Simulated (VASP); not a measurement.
# Pt3Rh (P1) in VASP: single point with LDA

Aim: the single point of Pt3Rh with LDA.

All numbers are computed with VASP 6.6.1; they aren't measurements. Logs are shortened: lines on timing, memory, paths and dates and some standing lists are left out, and cuts for length are marked.

### Step 1. The cell of the first run

The typed cell holds 4 atoms: a = 3.910 Å, b = 3.910 Å, c = 3.910 Å, α = 90.00°, β = 90.00°, γ = 90.00°.

### Step 2. Single point, LDA

The input, INCAR:

```
SYSTEM = Pt3Rh
PREC = Accurate
ENCUT = 520
EDIFF = 1E-7
ISMEAR = 0
SIGMA = 0.05
LREAL = .FALSE.
LASPH = .TRUE.
NELM = 100
ALGO = Fast
ISIF = 2
LWAVE = .FALSE.
LCHARG = .FALSE.
GGA = CA
NBANDS = 30
```

The input, KPOINTS:

```
regular mesh
0
G
  10 10 10
  0 0 0
```

The input, POSCAR:

```
Pt3Rh
1.0
    3.9098689896      0.0000000000      0.0000000000
    0.0000000000      3.9098689896      0.0000000000
    0.0000000000      0.0000000000      3.9098689896
Rh Pt
1 3
Direct
    0.5000000000      0.5000000000      0.5000000000
    0.5000000000      0.0000000000      0.0000000000
   -0.0002282122      0.5073457191     -0.0104654273
    0.0000000000      0.0000000000      0.5000000000
```

Potentials or basis: VASP PAW LDA potentials, release 64 (Rh_pv, Pt).

Launch:

```sh
> cat potpaw_LDA.64/Rh_pv/POTCAR potpaw_LDA.64/Pt/POTCAR > POTCAR
> mpirun -np 1 vasp_std > vasp.out
```

OUTCAR:

```text
SYSTEM = Pt3Rh
   PREC = Accurate
   ENCUT = 520
   EDIFF = 1E-7
   ISMEAR = 0
   LREAL = .FALSE.
   LASPH = .TRUE.
   NELM = 100
   ISIF = 2
   GGA = CA

 ion  position               nearest neighbor table
   1  0.500  0.500  0.500-   3 2.74   3 2.74   4 2.76   2 2.76   2 2.76   4 2.76   2 2.76   2 2.76
                             4 2.76   4 2.76   3 2.79   3 2.79
   2  0.500  0.000  0.000-   3 2.74   3 2.75   4 2.76   1 2.76   4 2.76   1 2.76   1 2.76   1 2.76
                             4 2.76   4 2.76   3 2.78   3 2.79
   3  1.000  0.507  0.990-   4 2.72   1 2.74   1 2.74   2 2.74   2 2.75   4 2.76   4 2.77   2 2.78
                             2 2.79   1 2.79   1 2.79   4 2.81
   4  0.000  0.000  0.500-   3 2.72   3 2.76   2 2.76   1 2.76   2 2.76   1 2.76   1 2.76   2 2.76
                             2 2.76   1 2.76   3 2.77   3 2.81

  LATTYP: Found a simple cubic cell.
 ALAT       =     3.9098689896

  Lattice vectors:

 A1 = (   3.9098689896,   0.0000000000,   0.0000000000)
 A2 = (   0.0000000000,   3.9098689896,   0.0000000000)
 A3 = (   0.0000000000,   0.0000000000,   3.9098689896)

Analysis of symmetry for initial positions (statically):
=====================================================================
 Subroutine PRICEL returns:
 Original cell was already a primitive cell.

 Routine SETGRP: Setting up the symmetry group for a
 simple cubic supercell.

 Subroutine GETGRP returns: Found  1 space group operations
 (whereof  1 operations were pure point group operations)
 out of a pool of 48 trial point group operations.

The static configuration has the point symmetry C_1 .

Analysis of symmetry for dynamics (positions and initial velocities):
=====================================================================
 Subroutine PRICEL returns:
 Original cell was already a primitive cell.

 Routine SETGRP: Setting up the symmetry group for a
 simple cubic supercell.

 Subroutine GETGRP returns: Found  1 space group operations
 (whereof  1 operations were pure point group operations)
 out of a pool of 48 trial point group operations.

The dynamic configuration has the point symmetry C_1 .

 Subroutine INISYM returns: Found  1 space group operations
 (whereof  1 operations are pure point group operations),
 and found     1 'primitive' translations

----------------------------------------------------------------------------------------

                                     Primitive cell

  volume of cell :      59.7705

  direct lattice vectors                    reciprocal lattice vectors
     3.909868990  0.000000000  0.000000000     0.255763045  0.000000000  0.000000000
     0.000000000  3.909868990  0.000000000     0.000000000  0.255763045  0.000000000
     0.000000000  0.000000000  3.909868990     0.000000000  0.000000000  0.255763045

  length of vectors
     3.909868990  3.909868990  3.909868990     0.255763045  0.255763045  0.255763045

  position of ions in fractional coordinates (direct lattice)
     0.500000000  0.500000000  0.500000000
     0.500000000  0.000000000  0.000000000
     0.999771788  0.507345719  0.989534573
     0.000000000  0.000000000  0.500000000

  ion indices of the primitive-cell ions
   primitive index   ion index
                 1           1
                 2           2
                 3           3
                 4           4

----------------------------------------------------------------------------------------

 KPOINTS: regular mesh

Automatic generation of k-mesh.
 Grid dimensions read from file:
 generate k-points for:   10   10   10

 Generating k-lattice:

  Cartesian coordinates                     Fractional coordinates (reciprocal lattice)
     0.025576305  0.000000000  0.000000000     0.100000000  0.000000000  0.000000000
     0.000000000  0.025576305  0.000000000     0.000000000  0.100000000  0.000000000
     0.000000000  0.000000000  0.025576305     0.000000000  0.000000000  0.100000000

  Length of vectors
     0.025576305  0.025576305  0.025576305

  Shift w.r.t. Gamma in fractional coordinates (k-lattice)
     0.000000000  0.000000000  0.000000000

 Subroutine IBZKPT returns following result:
 ===========================================

 Found    504 irreducible k-points:

 Following reciprocal coordinates:
            Coordinates               Weight
  0.000000  0.000000  0.000000      1.000000
  0.100000  0.000000  0.000000      2.000000
  0.000000  0.100000  0.000000      2.000000
  0.000000  0.000000  0.100000      2.000000
  0.200000  0.000000  0.000000      2.000000
  0.000000  0.200000  0.000000      2.000000
[... 16 lines left out ...]
  0.200000  0.100000  0.000000      2.000000
  0.000000  0.200000  0.100000      2.000000
 [... further k-points ...]
   k-points           NKPTS =    504   k-points in BZ     NKDIM =    504   number of bands    NBANDS=     30
   number of dos      NEDOS =    301   number of ions     NIONS =      4
   total plane-waves  NPLWV =  27000
   dimension x,y,z NGX =    30 NGY =   30 NGZ =   30
   dimension x,y,z NGXF=    60 NGYF=   60 NGZF=   60
   ions per type =               1   3
   NGX,Y,Z   is equivalent  to a cutoff of  12.76, 12.76, 12.76 a.u.
   NGXF,Y,Z  is equivalent  to a cutoff of  25.51, 25.51, 25.51 a.u.
 SYSTEM =  Pt3Rh
   PREC   = accura    normal or accurate (medium, high low for compatibility)
   ISTART =      0    job   : 0-new  1-cont  2-samecut
   ICHARG =      2    charge: 1-file 2-atom 10-const
   ISPIN  =      1    spin polarized calculation?
   LNONCOLLINEAR =      F non collinear calculations
   LSORBIT =      F    spin-orbit coupling
   LASPH  =      T    aspherical Exc in radial PAW
   ENCUT  =  520.0 eV  38.22 Ry    6.18 a.u.   7.27  7.27  7.27*2*pi/ulx,y,z
   NELM   =    100;   NELMIN=  2; NELMDL= -5     # of ELM steps
   EDIFF  = 0.1E-06   stopping-criterion for ELM
   LREAL  =      F    real-space projection
   EDIFFG = 0.1E-05   stopping-criterion for IOM
   NSW    =      0    number of steps for IOM
   IBRION =     -1    ionic relax: 0-MD 1-quasi-New 2-CG
   NFREE  =      0    steps in history (QN), initial steepest desc. (CG)
   ISIF   =      2    stress and relaxation
   ISYM   =      2    0-nonsym 1-usesym 2-fastsym
   POTIM  = 0.5000    time-step for ionic-motion
   TEBEG  =    0.0;   TEEND  =   0.0 temperature during run
   PSTRESS=    0.0 pullay stress
   NELECT =      45.0000    total number of electrons
   NUPDOWN=      -1.0000    fix difference up-down
   EMIN   =  10.00;   EMAX   =-10.00  energy-range for DOS
   EFERMI =   0.00;   METHOD = LEGACY
   ISMEAR =     0;   SIGMA  =   0.05  broadening in eV -4-tet -1-fermi 0-gaus
   EFERMI_NEDOS =   21; number of points for ismear=-14 and -15
   IALGO  =     68    algorithm
   IMIX   =      4    mixing-type and parameters
     AMIX     =   0.40;   BMIX     =  1.00
     AMIX_MAG =   1.60;   BMIX_MAG =  1.00
  volume/ion in A,a.u.               =      14.94       100.84
  Fermi-wavevector in a.u.,A,eV,Ry     =   1.489304  2.814377 30.178096  2.218028
  Thomas-Fermi vector in A             =   2.602230
   LORBIT       =      0    0 simple, 1 ext, 2 COOP (PROOUT), +10 PAW based schemes
   GGA     = CA    functional components
   LHFCALC =     F    Hartree Fock is set to
   AEXX    =    0.0000 exact exchange contribution
   IVDW    =     0    specifies the selected vdW correction
   LEPSILON=     F    determine dielectric tensor
   LRPA    =     F    only Hartree local field effects (RPA)
 non-spin polarized calculation
 RMM-DIIS sequential band-by-band and
 Gauss-broadening in eV      SIGMA  =   0.05
  energy-cutoff  :      520.00
  volume of cell :       59.77
 maximum number of plane-waves:      1640
 NGX is ok and might be reduce to    30
   NGX = 15   NGY = 15   NGZ = 15

 number of electron      45.0000003 magnetization

 Free energy of the ion-electron system (eV)
  ---------------------------------------------------
  ext. energy  EPLUGINS =         0.00000000
  ---------------------------------------------------
  free energy    TOTEN  =       -31.15187765 eV

  energy without entropy =      -31.14376753  energy(sigma->0) =      -31.14782259

 E-fermi :  11.0675     XC(G=0): -13.7644

 val. band max:       11.0643480262   @ k =  -0.3000   0.5000   0.3000
 cond. band min:      11.0687610000   @ k =   0.0000   0.0000   0.2000
 fundamental gap:      0.0044129738
 Fermi energy:        11.0674968011

 k-point     1 :       0.0000    0.0000    0.0000
  band No.  band energies     occupation
      1     -35.1502      2.00000
      2     -35.1500      2.00000
      3     -35.1494      2.00000
      4       1.3127      2.00000
      5       4.0916      2.00000
      6       4.3103      2.00000
[... 22 lines left out ...]
     29      19.9003      0.00000
     30      22.1847      0.00000

 k-point     2 :       0.1000    0.0000    0.0000
  band No.  band energies     occupation
      1     -35.1509      2.00000
      2     -35.1502      2.00000
      3     -35.1495      2.00000
      4       1.4453      2.00000
      5       4.1751      2.00000
      6       4.3716      2.00000
[... 22 lines left out ...]
     29      20.3083      0.00000
     30      22.2365      0.00000

 k-point     3 :       0.0000    0.1000    0.0000
  band No.  band energies     occupation
      1     -35.1504      2.00000
      2     -35.1503      2.00000
      3     -35.1500      2.00000
      4       1.4453      2.00000
      5       4.1748      2.00000
      6       4.3743      2.00000
[... 22 lines left out ...]
     29      20.3052      0.00000
     30      22.2158      0.00000

 k-point     4 :       0.0000    0.0000    0.1000
  band No.  band energies     occupation
      1     -35.1508      2.00000
      2     -35.1503      2.00000
      3     -35.1495      2.00000
      4       1.4453      2.00000
      5       4.1751      2.00000
      6       4.3740      2.00000
[... 22 lines left out ...]
     29      20.3078      0.00000
     30      22.2195      0.00000

 k-point     5 :       0.2000    0.0000    0.0000
  band No.  band energies     occupation
      1     -35.1529      2.00000
      2     -35.1505      2.00000
      3     -35.1498      2.00000
      4       1.8330      2.00000
      5       4.3926      2.00000
      6       4.5519      2.00000
[... 22 lines left out ...]
     29      20.3411      0.00000
     30      22.2599      0.00000
[... 526 lines left out ...]
     29      20.5396      0.00000
     30      21.9119      0.00000

 k-point    22 :       0.0000   -0.1000    0.1000
  band No.  band energies     occupation
      1     -35.1511      2.00000
      2     -35.1504      2.00000
      3     -35.1500      2.00000
      4       1.5754      2.00000
      5       4.2579      2.00000
      6       4.4564      2.00000
[... 22 lines left out ...]
     29      20.5340      0.00000
     30      21.9185      0.00000

 k-point    23 :       0.2000    0.1000    0.0000
  band No.  band energies     occupation
      1     -35.1530      2.00000
      2     -35.1507      2.00000
      3     -35.1503      2.00000
      4       1.9557      2.00000
      5       4.4793      2.00000
      6       4.6252      2.00000
[... 22 lines left out ...]
     29      20.5803      0.00000
     30      21.9227      0.00000

 k-point    24 :       0.0000    0.2000    0.1000
  band No.  band energies     occupation
      1     -35.1522      2.00000
      2     -35.1510      2.00000
      3     -35.1507      2.00000
      4       1.9556      2.00000
      5       4.4772      2.00000
      6       4.6286      2.00000
[... 22 lines left out ...]
     29      20.5751      0.00000
     30      21.9224      0.00000

 [... further k-points ...]
[... 5 lines left out ...]
  --------------------------------------------------------------------------------------
  -------------------------------------------------------------------------------------
  Total       -3.7981397     -3.7786454     -3.7831588     -0.0006012     -0.0271903      0.0007343
  in kB     -101.8110458   -101.2884918   -101.4094757     -0.0161156     -0.7288508      0.0196823
  external PRESSURE =    -101.5030045 kB  Pullay stress =       0.0000000 kB

 VOLUME and BASIS-vectors are now :
 -----------------------------------------------------------------------------
  energy-cutoff  :      520.00
  volume of cell :       59.77
      direct lattice vectors                 reciprocal lattice vectors
     3.909868990  0.000000000  0.000000000     0.255763045  0.000000000  0.000000000
     0.000000000  3.909868990  0.000000000     0.000000000  0.255763045  0.000000000
     0.000000000  0.000000000  3.909868990     0.000000000  0.000000000  0.255763045

 POSITION                                       TOTAL-FORCE (eV/Angst)
 -----------------------------------------------------------------------------------
      1.95493      1.95493      1.95493        -0.004241     -0.000926     -0.193031
      1.95493      0.00000      0.00000        -0.005676      0.181114      0.007988
      3.90898      1.98366      3.86895         0.009739     -0.364078      0.446178
      0.00000      0.00000      1.95493         0.000178      0.183890     -0.261135
 -----------------------------------------------------------------------------------
    total drift:                                0.000001      0.000003      0.000020

  FREE ENERGIE OF THE ION-ELECTRON SYSTEM (eV)
  ---------------------------------------------------
  free  energy   TOTEN  =       -31.1518776467 eV

  energy  without entropy=      -31.1437675309  energy(sigma->0) =      -31.14782259
```

Run time: 7.2 min. Hardware: 1 thread of Intel Xeon 6975P-C (Granite Rapids), shared host; peak memory 0.77 GiB.

What came out:

```yaml
Free_energy: -31.1519 eV
Pressure: -10.2 GPa
Largest_force: 0.576 eV/Å
Band_gap_on_the_k_mesh: zero (an odd number of electrons rules out a gap without spin polarisation)
```

Forces in eV/Å, atoms in the order of the input:
```
Rh  -0.004 -0.001 -0.193
Pt  -0.006  0.181  0.008
Pt   0.010 -0.364  0.446
Pt   0.000  0.184 -0.261
```

Stress tensor (GPa, compression positive):
```
-10.18   0.00   0.00
  0.00 -10.13  -0.07
  0.00  -0.07 -10.14
```

Levels at points of the mesh, in eV from the Fermi level:
| k point | band 19 | band 20 | band 21 | band 22 | band 23 | band 24 | band 25 | band 26 | band 27 | band 28 |
| --- | --- | --- | --- | --- | --- | --- | --- | --- | --- | --- |
| (0.00, 0.00, 0.00) | 0.46 | 0.46 | 0.46 | 0.67 | 0.67 | 0.67 | 2.06 | 2.06 | 2.07 | 8.83 |
| (0.50, 0.00, 0.00) | -1.73 | -1.71 | -1.35 | -0.89 | -0.52 | 0.47 | 0.68 | 7.23 | 8.18 | 8.19 |
| (0.00, 0.50, 0.00) | -1.72 | -1.71 | -1.37 | -0.89 | -0.52 | 0.47 | 0.68 | 7.24 | 8.17 | 8.17 |
| (0.00, 0.00, 0.50) | -1.72 | -1.72 | -1.38 | -0.89 | -0.52 | 0.47 | 0.68 | 7.23 | 8.17 | 8.17 |
| (0.50, 0.50, 0.00) | -1.83 | -1.81 | -1.67 | -1.36 | -1.33 | 1.91 | 1.93 | 1.94 | 2.51 | 10.72 |
| (0.00, 0.50, 0.50) | -1.82 | -1.77 | -1.74 | -1.36 | -1.31 | 1.87 | 1.93 | 1.98 | 2.51 | 10.72 |
| (0.50, 0.00, 0.50) | -1.80 | -1.76 | -1.74 | -1.35 | -1.33 | 1.91 | 1.93 | 1.94 | 2.51 | 10.69 |
| (0.50, 0.50, 0.50) | -0.12 | 0.02 | 0.04 | 0.05 | 0.21 | 0.22 | 0.22 | 0.25 | 0.27 | 5.77 |

Caveat: the cell stands under tension; spin-orbit coupling is left out, which moves the levels of the heavy elements.
